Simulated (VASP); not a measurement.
# Ti3Te3Mo2 (R32) in VASP: further runs, part 2 of 2

VASP 6.6.1. Earlier steps stand in the parts before.

### 3 Single point, PBE

This run uses another cell than the first one, of 18.89 Å³/atom.

File INCAR:

```
SYSTEM = Ti3Te3Mo2
ALGO     = Normal         ! electronic algorithm
EDIFF    = 1E-6           ! SCF threshold, eV
ENCUT    = 500            ! plane-wave cutoff, eV
GGA      = PE             ! functional
GGA_COMPAT= .FALSE.      
ISIF     = 2              ! what is computed and relaxed
ISMEAR   = 0              ! smearing method
LASPH    = .TRUE.         ! aspherical terms in the spheres
LCHARG   = .FALSE.        ! write CHGCAR
LREAL    = .FALSE.        ! projectors in reciprocal space
LWAVE    = .FALSE.        ! write WAVECAR
NBANDS   = 51             ! bands
NELM     = 120            ! most SCF steps
PREC     = Accurate       ! precision mode
SIGMA    = 0.2            ! smearing width, eV
```

File KPOINTS:

```
k-points
0
G
  3 3 3
  0 0 0
```

File POSCAR:

```
Ti3Te3Mo2
1.0
    3.6313512246      2.0965616070      3.3087570840
   -3.6313512246      2.0965616070      3.3087570840
    0.0000000000     -4.1931232140      3.3087570840
Ti Te Mo
3 3 2
Direct
    0.7529603866      0.2470396134      0.5000000000
    0.2470396134      0.5000000000      0.7529603866
    0.5000000000      0.7529603866      0.2470396134
    0.7158105761      0.2841894239      0.0000000000
    0.2841894239      0.0000000000      0.7158105761
    0.0000000000      0.7158105761      0.2841894239
    0.2212246146      0.2212246146      0.2212246146
    0.7787753854      0.7787753854      0.7787753854
```

Potentials or basis: VASP PAW PBE potentials, release 64 (Ti_sv, Te, Mo_sv).

Started as:

```console
$ cat potpaw_PBE.64/Ti_sv/POTCAR potpaw_PBE.64/Te/POTCAR potpaw_PBE.64/Mo_sv/POTCAR > POTCAR
$ mpirun -np 1 vasp_std > vasp.out
```

OUTCAR:

```text
SYSTEM = Ti3Te3Mo2
   EDIFF = 1E-6
   ENCUT = 500
   GGA = PE
   ISIF = 2
   ISMEAR = 0
   LASPH = .TRUE.
   LREAL = .FALSE.
   NELM = 120
   PREC = Accurate

 ion  position               nearest neighbor table
   1  0.753  0.247  0.500-   4 2.68   4 2.68   8 2.81   7 2.81   6 3.03   5 3.03   5 3.29   6 3.29

   2  0.247  0.500  0.753-   5 2.68   5 2.68   7 2.81   8 2.81   6 3.03   4 3.03   4 3.29   6 3.29

   3  0.500  0.753  0.247-   6 2.68   6 2.68   8 2.81   7 2.81   5 3.03   4 3.03   4 3.29   5 3.29

   4  0.716  0.284  0.000-   1 2.68   1 2.68   8 2.84   7 2.84   7 3.01   8 3.01   2 3.03   3 3.03
                             3 3.29   2 3.29   6 3.37   5 3.37   6 3.57   5 3.57
   5  0.284  0.000  0.716-   2 2.68   2 2.68   7 2.84   8 2.84   7 3.01   8 3.01   1 3.03   3 3.03
                             3 3.29   1 3.29   6 3.37   4 3.37   6 3.57   4 3.57
   6  0.000  0.716  0.284-   3 2.68   3 2.68   8 2.84   7 2.84   8 3.01   7 3.01   1 3.03   2 3.03
                             2 3.29   1 3.29   5 3.37   4 3.37   5 3.57   4 3.57
   7  0.221  0.221  0.221-   2 2.81   1 2.81   3 2.81   5 2.84   4 2.84   6 2.84   5 3.01   6 3.01
                             4 3.01
   8  0.779  0.779  0.779-   3 2.81   1 2.81   2 2.81   6 2.84   4 2.84   5 2.84   6 3.01   5 3.01
                             4 3.01

  LATTYP: Found a trigonal (rhomboedric) cell.
 ALAT       =     5.3413627221
 COS(alpha) =     0.0755948308

  Lattice vectors:

 A1 = (   3.6313512246,   2.0965616070,   3.3087570840)
 A2 = (  -3.6313512246,   2.0965616070,   3.3087570840)
 A3 = (   0.0000000000,  -4.1931232140,   3.3087570840)

Analysis of symmetry for initial positions (statically):
=====================================================================
 Subroutine PRICEL returns:
 Original cell was already a primitive cell.

 Routine SETGRP: Setting up the symmetry group for a
 trigonal (rhombohedral) supercell.

 Subroutine GETGRP returns: Found  6 space group operations
 (whereof  6 operations were pure point group operations)
 out of a pool of 12 trial point group operations.

The static configuration has the point symmetry D_3 .

Analysis of symmetry for dynamics (positions and initial velocities):
=====================================================================
 Subroutine PRICEL returns:
 Original cell was already a primitive cell.

 Routine SETGRP: Setting up the symmetry group for a
 trigonal (rhombohedral) supercell.

 Subroutine GETGRP returns: Found  6 space group operations
 (whereof  6 operations were pure point group operations)
 out of a pool of 12 trial point group operations.

The dynamic configuration has the point symmetry D_3 .

 Subroutine INISYM returns: Found  6 space group operations
 (whereof  6 operations are pure point group operations),
 and found     1 'primitive' translations

----------------------------------------------------------------------------------------

                                     Primitive cell

  volume of cell :     151.1444

  direct lattice vectors                    reciprocal lattice vectors
     3.631351225  2.096561607  3.308757084     0.137689793  0.079495239  0.100742764
    -3.631351225  2.096561607  3.308757084    -0.137689793  0.079495239  0.100742764
[... 56 lines left out ...]
  0.333333  0.333333  0.000000      6.000000
 -0.333333  0.333333  0.000000      6.000000
  0.333333  0.333333  0.333333      2.000000
 -0.333333  0.333333  0.333333      6.000000
   k-points           NKPTS =      6   k-points in BZ     NKDIM =      6   number of bands    NBANDS=     51
   number of dos      NEDOS =    301   number of ions     NIONS =      8
   total plane-waves  NPLWV =  64000
   dimension x,y,z NGX =    40 NGY =   40 NGZ =   40
   dimension x,y,z NGXF=    80 NGYF=   80 NGZF=   80
   ions per type =               3   3   2
   NGX,Y,Z   is equivalent  to a cutoff of  12.45, 12.45, 12.45 a.u.
   NGXF,Y,Z  is equivalent  to a cutoff of  24.90, 24.90, 24.90 a.u.
 SYSTEM =  Ti3Te3Mo2
   PREC   = accura    normal or accurate (medium, high low for compatibility)
   ISTART =      0    job   : 0-new  1-cont  2-samecut
   ICHARG =      2    charge: 1-file 2-atom 10-const
   ISPIN  =      1    spin polarized calculation?
   LNONCOLLINEAR =      F non collinear calculations
   LSORBIT =      F    spin-orbit coupling
   LASPH  =      T    aspherical Exc in radial PAW
   ENCUT  =  500.0 eV  36.75 Ry    6.06 a.u.   9.74  9.74  9.74*2*pi/ulx,y,z
   NELM   =    120;   NELMIN=  2; NELMDL= -5     # of ELM steps
   EDIFF  = 0.1E-05   stopping-criterion for ELM
   LREAL  =      F    real-space projection
   EDIFFG = 0.1E-04   stopping-criterion for IOM
   NSW    =      0    number of steps for IOM
   IBRION =     -1    ionic relax: 0-MD 1-quasi-New 2-CG
   NFREE  =      0    steps in history (QN), initial steepest desc. (CG)
   ISIF   =      2    stress and relaxation
   ISYM   =      2    0-nonsym 1-usesym 2-fastsym
   POTIM  = 0.5000    time-step for ionic-motion
   TEBEG  =    0.0;   TEEND  =   0.0 temperature during run
   PSTRESS=    0.0 pullay stress
   NELECT =      82.0000    total number of electrons
   NUPDOWN=      -1.0000    fix difference up-down
   EMIN   =  10.00;   EMAX   =-10.00  energy-range for DOS
   EFERMI =   0.00;   METHOD = LEGACY
   ISMEAR =     0;   SIGMA  =   0.20  broadening in eV -4-tet -1-fermi 0-gaus
   EFERMI_NEDOS =   21; number of points for ismear=-14 and -15
   IALGO  =     38    algorithm
   IMIX   =      4    mixing-type and parameters
     AMIX     =   0.40;   BMIX     =  1.00
     AMIX_MAG =   1.60;   BMIX_MAG =  1.00
  volume/ion in A,a.u.               =      18.89       127.50
  Fermi-wavevector in a.u.,A,eV,Ry     =   1.335208  2.523176 24.256183  1.782779
  Thomas-Fermi vector in A             =   2.463930
   LORBIT       =      0    0 simple, 1 ext, 2 COOP (PROOUT), +10 PAW based schemes
   GGA     = PE    functional components
   LHFCALC =     F    Hartree Fock is set to
   AEXX    =    0.0000 exact exchange contribution
   IVDW    =     0    specifies the selected vdW correction
   LEPSILON=     F    determine dielectric tensor
   LRPA    =     F    only Hartree local field effects (RPA)
 non-spin polarized calculation
 Gauss-broadening in eV      SIGMA  =   0.20
  energy-cutoff  :      500.00
  volume of cell :      151.14
 maximum number of plane-waves:      3859
   NGX = 19   NGY = 19   NGZ = 19

 number of electron      81.9999991 magnetization

 Free energy of the ion-electron system (eV)
  ---------------------------------------------------
  ext. energy  EPLUGINS =         0.00000000
  ---------------------------------------------------
  free energy    TOTEN  =       -54.85004666 eV

  energy without entropy =      -54.69870917  energy(sigma->0) =      -54.77437791

 E-fermi :  10.8775     XC(G=0): -11.7014

 val. band max:       10.8428623454   @ k =   0.3333   0.3333   0.0000
 cond. band min:      10.9992111762   @ k =  -0.3333   0.3333   0.0000
 fundamental gap:      0.1563488308
 Fermi energy:        10.8775178671

 k-point     1 :       0.0000    0.0000    0.0000
  band No.  band energies     occupation
      1     -49.8196      2.00000
      2     -49.8185      2.00000
      3     -46.0937      2.00000
      4     -46.0806      2.00000
      5     -46.0806      2.00000
      6     -24.0822      2.00000
[... 313 lines left out ...]
     50      12.6712      0.00000
     51      12.7356      0.00000

------------------------ aborting loop because EDIFF is reached ----------------------------------------

  FORCE on cell =-STRESS in cart. coord.  units (eV):
  Direction    XX          YY          ZZ          XY          YZ          ZX
  --------------------------------------------------------------------------------------
  -------------------------------------------------------------------------------------
  Total        0.0324613      0.0324613     -0.0666923      0.0000000      0.0000000     -0.0000000
  in kB        0.3441003      0.3441003     -0.7069593      0.0000000      0.0000000     -0.0000000
  external PRESSURE =      -0.0062529 kB  Pullay stress =       0.0000000 kB

 VOLUME and BASIS-vectors are now :
 -----------------------------------------------------------------------------
  energy-cutoff  :      500.00
  volume of cell :      151.14
      direct lattice vectors                 reciprocal lattice vectors
     3.631351225  2.096561607  3.308757084     0.137689793  0.079495239  0.100742764
    -3.631351225  2.096561607  3.308757084    -0.137689793  0.079495239  0.100742764
     0.000000000 -4.193123214  3.308757084     0.000000000 -0.158990479  0.100742764

 POSITION                                       TOTAL-FORCE (eV/Angst)
 -----------------------------------------------------------------------------------
      1.83718      0.00000      4.96314         0.021977      0.000000     -0.000000
     -0.91859     -1.59104      4.96314        -0.010988     -0.019033     -0.000000
     -0.91859      1.59104      4.96314        -0.010988      0.019033     -0.000000
      1.56737      2.09656      3.30876         0.031334      0.000000     -0.000000
      1.03199     -2.40566      3.30876        -0.015667     -0.027136     -0.000000
     -2.59936      0.30910      3.30876        -0.015667      0.027136     -0.000000
      0.00000      0.00000      2.19594        -0.000000      0.000000      0.036811
      0.00000      0.00000      7.73034        -0.000000      0.000000     -0.036811
 -----------------------------------------------------------------------------------
    total drift:                               -0.000000      0.000000     -0.000000

  FREE ENERGIE OF THE ION-ELECTRON SYSTEM (eV)
  ---------------------------------------------------
  free  energy   TOTEN  =       -54.8500466551 eV

  energy  without entropy=      -54.6987091688  energy(sigma->0) =      -54.77437791
```

Wall time 59 s (1 thread of Intel Xeon 8481C, shared host); peak memory 0.25 GiB.

Results:

```
Free energy            : -54.8500 eV
Pressure               : 0.0 GPa
Largest force          : 0.037 eV/Å
Band gap on the k mesh : zero (bands 41 and 42 overlap by 0.06 eV)
```

Forces in eV/Å, atoms in the order of the input:
```
Ti   0.022  0.000  0.000
Ti  -0.011 -0.019  0.000
Ti  -0.011  0.019  0.000
Te   0.031  0.000  0.000
Te  -0.016 -0.027  0.000
Te  -0.016  0.027  0.000
Mo   0.000  0.000  0.037
Mo   0.000  0.000 -0.037
```

Stress tensor (GPa, compression positive):
```
 0.03  0.00  0.00
 0.00  0.03  0.00
 0.00  0.00 -0.07
```

Caveat: the k points lie up to 0.39 Å⁻¹ apart; spin-orbit coupling is left out, which moves the levels of the heavy elements.

The gap in the log of VASP goes by the Fermi energy; the results here count the filled bands.